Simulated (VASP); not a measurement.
# TiCo3 (Pm-3m) in VASP: further runs

The runs below take TiCo3 through single point, with PBEsol.

Program: VASP 6.6.1. These are calculated values, not measurements. Logs are shortened: lines on timing, memory, paths and dates and some standing lists are left out, and cuts for length are marked.

**1. The cell of the first run**

Symmetry: Pm-3m, No. 221, cubic system. Conventional cell: a = 3.736 Å, b = 3.736 Å, c = 3.736 Å, α = 90.00°, β = 90.00°, γ = 90.00°. Ti (site symmetry m-3m) has 12 Co at 2.64 Å within 3.5 Å. Co (site symmetry 4/mmm) has 4 Ti at 2.64 Å and 8 Co at 2.64 Å within 3.5 Å.

**2. Single point, PBEsol (13.04 Å³/atom)**

File INCAR:

```
SYSTEM = TiCo3
  PREC = Accurate
  ENCUT = 520
  EDIFF = 1E-7
  ISMEAR = 0
  SIGMA = 0.15
  LREAL = .FALSE.
  LASPH = .TRUE.
  NELM = 80
  ALGO = Fast
  ISIF = 2
  LWAVE = .FALSE.
  LCHARG = .FALSE.
  GGA = PS
  NBANDS = 28
```

File KPOINTS:

```
Automatic mesh
0
G
  12 12 12
  0 0 0
```

File POSCAR:

```
TiCo3
1.0
    3.7360489029      0.0000000000      0.0000000000
    0.0000000000      3.7360489029      0.0000000000
    0.0000000000      0.0000000000      3.7360489029
Ti Co
1 3
Direct
    0.0000000000      0.0000000000      0.0000000000
    0.0000000000      0.5000000000      0.5000000000
    0.5000000000      0.0000000000      0.5000000000
    0.5000000000      0.5000000000      0.0000000000
```

Potentials or basis: VASP PAW PBE potentials, release 64 (Ti_sv, Co).

Run with:

```bash
> cat potpaw_PBE.64/Ti_sv/POTCAR potpaw_PBE.64/Co/POTCAR > POTCAR
> mpirun -np 1 vasp_std > vasp.out
```

OUTCAR:

```text
SYSTEM = TiCo3
   PREC = Accurate
   ENCUT = 520
   EDIFF = 1E-7
   ISMEAR = 0
   LREAL = .FALSE.
   LASPH = .TRUE.
   NELM = 80
   ISIF = 2
   GGA = PS

 ion  position               nearest neighbor table
   1  0.000  0.000  0.000-   2 2.64   3 2.64   4 2.64   2 2.64   3 2.64   2 2.64   4 2.64   2 2.64
                             3 2.64   4 2.64   3 2.64   4 2.64
   2  0.000  0.500  0.500-   1 2.64   3 2.64   4 2.64   1 2.64   4 2.64   1 2.64   3 2.64   1 2.64
                             3 2.64   4 2.64   4 2.64   3 2.64
   3  0.500  0.000  0.500-   1 2.64   2 2.64   4 2.64   1 2.64   4 2.64   2 2.64   4 2.64   4 2.64
                             1 2.64   2 2.64   1 2.64   2 2.64
   4  0.500  0.500  0.000-   1 2.64   2 2.64   3 2.64   2 2.64   3 2.64   1 2.64   3 2.64   3 2.64
                             1 2.64   2 2.64   2 2.64   1 2.64

  LATTYP: Found a simple cubic cell.
 ALAT       =     3.7360489029

  Lattice vectors:

 A1 = (   3.7360489029,   0.0000000000,   0.0000000000)
 A2 = (   0.0000000000,   3.7360489029,   0.0000000000)
 A3 = (   0.0000000000,   0.0000000000,   3.7360489029)

Analysis of symmetry for initial positions (statically):
=====================================================================
 Subroutine PRICEL returns:
 Original cell was already a primitive cell.

 Routine SETGRP: Setting up the symmetry group for a
 simple cubic supercell.

 Subroutine GETGRP returns: Found 48 space group operations
 (whereof 48 operations were pure point group operations)
 out of a pool of 48 trial point group operations.

The static configuration has the point symmetry O_h .

Analysis of symmetry for dynamics (positions and initial velocities):
=====================================================================
 Subroutine PRICEL returns:
 Original cell was already a primitive cell.

 Routine SETGRP: Setting up the symmetry group for a
 simple cubic supercell.

 Subroutine GETGRP returns: Found 48 space group operations
 (whereof 48 operations were pure point group operations)
 out of a pool of 48 trial point group operations.

The dynamic configuration has the point symmetry O_h .

 Subroutine INISYM returns: Found 48 space group operations
 (whereof 48 operations are pure point group operations),
 and found     1 'primitive' translations

----------------------------------------------------------------------------------------

                                     Primitive cell

  volume of cell :      52.1480

[... 95 lines left out ...]
   NSW    =      0    number of steps for IOM
   IBRION =     -1    ionic relax: 0-MD 1-quasi-New 2-CG
   NFREE  =      0    steps in history (QN), initial steepest desc. (CG)
   ISIF   =      2    stress and relaxation
   ISYM   =      2    0-nonsym 1-usesym 2-fastsym
   POTIM  = 0.5000    time-step for ionic-motion
   TEBEG  =    0.0;   TEEND  =   0.0 temperature during run
   PSTRESS=    0.0 pullay stress
   NELECT =      39.0000    total number of electrons
   NUPDOWN=      -1.0000    fix difference up-down
   EMIN   =  10.00;   EMAX   =-10.00  energy-range for DOS
   EFERMI =   0.00;   METHOD = LEGACY
   ISMEAR =     0;   SIGMA  =   0.15  broadening in eV -4-tet -1-fermi 0-gaus
   EFERMI_NEDOS =   21; number of points for ismear=-14 and -15
   IALGO  =     68    algorithm
   IMIX   =      4    mixing-type and parameters
     AMIX     =   0.40;   BMIX     =  1.00
     AMIX_MAG =   1.60;   BMIX_MAG =  1.00
  volume/ion in A,a.u.               =      13.04        87.98
  Fermi-wavevector in a.u.,A,eV,Ry     =   1.485994  2.808122 30.044101  2.208179
  Thomas-Fermi vector in A             =   2.599336
   LORBIT       =      0    0 simple, 1 ext, 2 COOP (PROOUT), +10 PAW based schemes
   GGA     = PS    functional components
   LHFCALC =     F    Hartree Fock is set to
   AEXX    =    0.0000 exact exchange contribution
   IVDW    =     0    specifies the selected vdW correction
   LEPSILON=     F    determine dielectric tensor
   LRPA    =     F    only Hartree local field effects (RPA)
 non-spin polarized calculation
 RMM-DIIS sequential band-by-band and
 Gauss-broadening in eV      SIGMA  =   0.15
  energy-cutoff  :      520.00
  volume of cell :       52.15
 maximum number of plane-waves:      1422
 NGX is ok and might be reduce to    28

 number of electron      38.9999979 magnetization

 Free energy of the ion-electron system (eV)
  ---------------------------------------------------
  ext. energy  EPLUGINS =         0.00000000
  ---------------------------------------------------
  free energy    TOTEN  =       -31.87019988 eV

  energy without entropy =      -31.78980867  energy(sigma->0) =      -31.83000428

 E-fermi :   8.3760     XC(G=0): -12.6971

 val. band max:        8.3618090585   @ k =   0.3333   0.0833   0.0833
 cond. band min:       8.3777185674   @ k =   0.3333   0.3333   0.0833
 fundamental gap:      0.0159095089
 Fermi energy:         8.3760382837

 k-point     1 :       0.0000    0.0000    0.0000
  band No.  band energies     occupation
      1     -48.1537      2.00000
      2     -24.4744      2.00000
      3     -24.4744      2.00000
      4     -24.4744      2.00000
      5       1.0029      2.00000
      6       4.8110      2.00000
[... 733 lines left out ...]
     27      12.5802      0.00000
     28      13.6222      0.00000

 [... further k-points ...]

------------------------ aborting loop because EDIFF is reached ----------------------------------------

  FORCE on cell =-STRESS in cart. coord.  units (eV):
  Direction    XX          YY          ZZ          XY          YZ          ZX
  --------------------------------------------------------------------------------------
  -------------------------------------------------------------------------------------
  Total       -9.2220639     -9.2220639     -9.2220639     -0.0000000     -0.0000000      0.0000000
  in kB     -283.3355400   -283.3355400   -283.3355400     -0.0000000     -0.0000000      0.0000000
  external PRESSURE =    -283.3355400 kB  Pullay stress =       0.0000000 kB

 VOLUME and BASIS-vectors are now :
 -----------------------------------------------------------------------------
  energy-cutoff  :      520.00
  volume of cell :       52.15
      direct lattice vectors                 reciprocal lattice vectors
     3.736048903  0.000000000  0.000000000     0.267662449  0.000000000  0.000000000
     0.000000000  3.736048903  0.000000000     0.000000000  0.267662449  0.000000000
     0.000000000  0.000000000  3.736048903     0.000000000  0.000000000  0.267662449

 POSITION                                       TOTAL-FORCE (eV/Angst)
 -----------------------------------------------------------------------------------
      0.00000      0.00000      0.00000         0.000000      0.000000      0.000000
      0.00000      1.86802      1.86802         0.000000      0.000000      0.000000
      1.86802      0.00000      1.86802         0.000000      0.000000      0.000000
      1.86802      1.86802      0.00000         0.000000      0.000000      0.000000
 -----------------------------------------------------------------------------------
    total drift:                                0.000000      0.000000      0.000000

  FREE ENERGIE OF THE ION-ELECTRON SYSTEM (eV)
  ---------------------------------------------------
  free  energy   TOTEN  =       -31.8701998822 eV

  energy  without entropy=      -31.7898086723  energy(sigma->0) =      -31.83000428
```

OSZICAR:

```text
N       E                     dE             d eps       ncg     rms          rms(c)
DAV:   1     0.310419102199E+03    0.31042E+03   -0.17496E+04  4704   0.178E+03
DAV:   2    -0.139160388361E+02   -0.32434E+03   -0.31402E+03  4712   0.401E+02
DAV:   3    -0.368830760692E+02   -0.22967E+02   -0.21865E+02  6136   0.124E+02
[... 18 lines left out ...]
RMM:  22    -0.318701994020E+02   -0.60405E-06   -0.86391E-06  6421   0.180E-02    0.658E-03
RMM:  23    -0.318701995647E+02   -0.16278E-06   -0.25277E-06  4979   0.746E-03    0.446E-03
RMM:  24    -0.318701997259E+02   -0.16115E-06   -0.17445E-06  4703   0.607E-03    0.402E-03
RMM:  25    -0.318701998040E+02   -0.78135E-07   -0.13081E-06  4838   0.594E-03    0.162E-03
RMM:  26    -0.318701998822E+02   -0.78188E-07   -0.91340E-07  4427   0.495E-03
   1 F= -.31870200E+02 E0= -.31830004E+02  d E =-.803912E-01
```

It took 3.7 min on 1 thread of Intel Xeon Platinum 8259CL at 2.50GHz (Skylake/Cascade Lake), shared host; peak memory 0.23 GiB.

Results:

```
Free energy            : -31.8702 eV
Pressure               : -28.3 GPa
Band gap on the k mesh : zero (an odd number of electrons rules out a gap without spin polarisation)
```

Levels at points of the mesh, in eV from the Fermi level:
```
           k point  band 17  band 18  band 19  band 20  band 21  band 22  band 23  band 24
(0.00, 0.00, 0.00)     0.37     0.55     0.55     0.55     2.15     2.15     2.95     2.95
(0.50, 0.00, 0.00)    -0.46    -0.46    -0.39     0.08     0.55     1.06     1.06     1.65
(0.50, 0.50, 0.00)    -0.70    -0.64    -0.64    -0.29    -0.29     1.48     1.48     1.75
(0.50, 0.50, 0.50)     0.16     0.39     0.39     0.39     0.66     0.66     0.66     1.81
```

Caveat: the cell stands under tension; the PAW data sets were made with another functional, which shifts forces and pressure a little; the run has no spin polarisation. Spin polarisation is off, so any magnetic state and its effect on volume and gap are missing.

**3. Single point, PBEsol, collinear spin, ferromagnetic start (11.66 Å³/atom)**

This run uses another cell than the first one, of 11.66 Å³/atom.

File INCAR:

```
SYSTEM = TiCo3
PREC = Accurate
ENCUT = 520
EDIFF = 1E-6
ISMEAR = 0
SIGMA = 0.15
LREAL = .FALSE.
LASPH = .TRUE.
NELM = 150
ALGO = Normal
ISIF = 2
LWAVE = .FALSE.
LCHARG = .FALSE.
ISPIN = 2
MAGMOM = 0.3 0.66 0.66 0.66
LORBIT = 11
NUPDOWN = 2.28
LMAXMIX = 4
GGA = PS
NBANDS = 32
```

KPOINTS is that of step 2.

File POSCAR:

```
TiCo3
1.0
    3.6000000000      0.0000000000      0.0000000000
    0.0000000000      3.6000000000      0.0000000000
    0.0000000000      0.0000000000      3.6000000000
Ti Co
1 3
Direct
    0.0000000000      0.0000000000      0.0000000000
    0.0000000000      0.5000000000      0.5000000000
    0.5000000000      0.0000000000      0.5000000000
    0.5000000000      0.5000000000      0.0000000000
```

Potentials or basis: VASP PAW PBE potentials, release 64 (Ti_sv, Co).

Run with:

```bash
> cat potpaw_PBE.64/Ti_sv/POTCAR potpaw_PBE.64/Co/POTCAR > POTCAR
> mpirun -np 1 vasp_std > vasp.out
```

It took 4 min on 1 thread of Intel Xeon Platinum 8488C (Sapphire Rapids), shared host; peak memory 0.3 GiB.

Results (log left out):

```yaml
Free_energy: -32.6567 eV
Pressure: -9.8 GPa
Net_moment: 2.28 μB per cell
Site_moments: Ti -0.36; Co +0.91 μB
Valence_electrons_inside_the_program's_atomic_spheres: Ti 10.39; Co 8.31
```

Caveat: the cell stands under tension; the PAW data sets were made with another functional, which shifts forces and pressure a little; the total moment is fixed, so each spin has its own Fermi level and the state may be an excited one.

**4. Single point, PBEsol, collinear spin, ferromagnetic start (11.66 Å³/atom)**

This run uses another cell than the first one, of 11.66 Å³/atom.

File INCAR:

```
SYSTEM = TiCo3
  PREC = Accurate
  ENCUT = 520
  EDIFF = 1E-7
  ISMEAR = 0
  SIGMA = 0.15
  LREAL = .False.
  LASPH = .True.
  NELM = 150
  ALGO = Normal
  ISIF = 2
  LWAVE = .False.
  LCHARG = .False.
  ISPIN = 2
  MAGMOM = 0.1 0.22 0.22 0.22
  LORBIT = 11
  NUPDOWN = 0.76
  LMAXMIX = 4
  GGA = PS
  NBANDS = 32
```

File KPOINTS:

```
Automatic mesh
0
Gamma
  12 12 12
  0 0 0
```

POSCAR is that of step 3.

Run with:

```bash
> cat potpaw_PBE.64/Ti_sv/POTCAR potpaw_PBE.64/Co/POTCAR > POTCAR
> mpirun -np 1 vasp_std > vasp.out
```

It took 3.8 min on 1 thread of Intel Xeon Platinum 8488C (Sapphire Rapids), shared host; peak memory 0.3 GiB.

The run converged. Its results:

```
Free energy                                           : -32.6220 eV
Pressure                                              : -12.9 GPa
Net moment                                            : 0.76 μB per cell
Site moments                                          : Ti -0.12; Co +0.30 μB
Valence electrons inside the program's atomic spheres : Ti 10.38; Co 8.31
```

Caveat: the cell stands under tension; the PAW data sets were made with another functional, which shifts forces and pressure a little; the total moment is fixed, so each spin has its own Fermi level and the state may be an excited one.

**5. Single point, PBEsol, collinear spin, ferromagnetic start (8.23 Å³/atom)**

This run uses another cell than the first one, of 8.23 Å³/atom.

File INCAR:

```
SYSTEM = TiCo3
PREC = Accurate ; ENCUT = 520
EDIFF = 1E-6 ; ISMEAR = 0
SIGMA = 0.15 ; LREAL = .False.
LASPH = .True. ; NELM = 150
ALGO = Normal ; ISIF = 2
LWAVE = .False. ; LCHARG = .False.
ISPIN = 2 ; MAGMOM = 0.8 1.76 1.76 1.76
LORBIT = 11 ; NUPDOWN = 6.08
LMAXMIX = 4 ; GGA = PS
NBANDS = 32
```

KPOINTS is that of step 4.

File POSCAR:

```
TiCo3
1.0
    3.2054594305      0.0000000000      0.0000000000
    0.0000000000      3.2054594305      0.0000000000
    0.0000000000      0.0000000000      3.2054594305
Ti Co
1 3
Direct
    0.0000000000      0.0000000000      0.0000000000
    0.0000000000      0.5000000000      0.5000000000
    0.5000000000      0.0000000000      0.5000000000
    0.5000000000      0.5000000000      0.0000000000
```

Run with:

```bash
> cat potpaw_PBE.64/Ti_sv/POTCAR potpaw_PBE.64/Co/POTCAR > POTCAR
> mpirun -np 1 vasp_std > vasp.out
```

It took 86 s on 1 thread of Intel Xeon 6975P-C (Granite Rapids), shared host; peak memory 0.24 GiB.

It converged, with:

```
Free energy                                           : -24.8657 eV
Pressure                                              : 167.5 GPa
Net moment                                            : 6.08 μB per cell
Site moments                                          : Ti +0.81; Co +1.72 μB
Valence electrons inside the program's atomic spheres : Ti 11.37; Co 9.14
```

Caveat: the cell stands under pressure; the PAW data sets were made with another functional, which shifts forces and pressure a little; the total moment is fixed, so each spin has its own Fermi level and the state may be an excited one.

**6. Overview**

```csv
spin,fixed moment (μB),cell,pressure (GPa),moment (μB)
off,-,"a = 3.736 Å, 4 atoms",-28.3,-
"collinear, ferromagnetic start",2.28,"a = 3.600 Å, 4 atoms",-9.8,2.28
"collinear, ferromagnetic start",0.76,"a = 3.600 Å, 4 atoms",-12.9,0.76
"collinear, ferromagnetic start",6.08,"a = 3.205 Å, 4 atoms",167.5,6.08
```

Alike in all rows: task single point; level PBEsol; potentials or basis VASP PAW PBE potentials, release 64 (Ti_sv, Co); k mesh 12 × 12 × 12; cutoff (eV) 520; smearing gaussian 0.15 eV.

Caveats: the PAW data sets were made with another functional, which shifts forces and pressure a little; the cell stands under tension (at least some runs); the total moment is fixed, so each spin has its own Fermi level and the state may be an excited one (at least some runs); the cell stands under pressure (at least some runs).

Absolute energies hang on the potentials; compare differences alone.
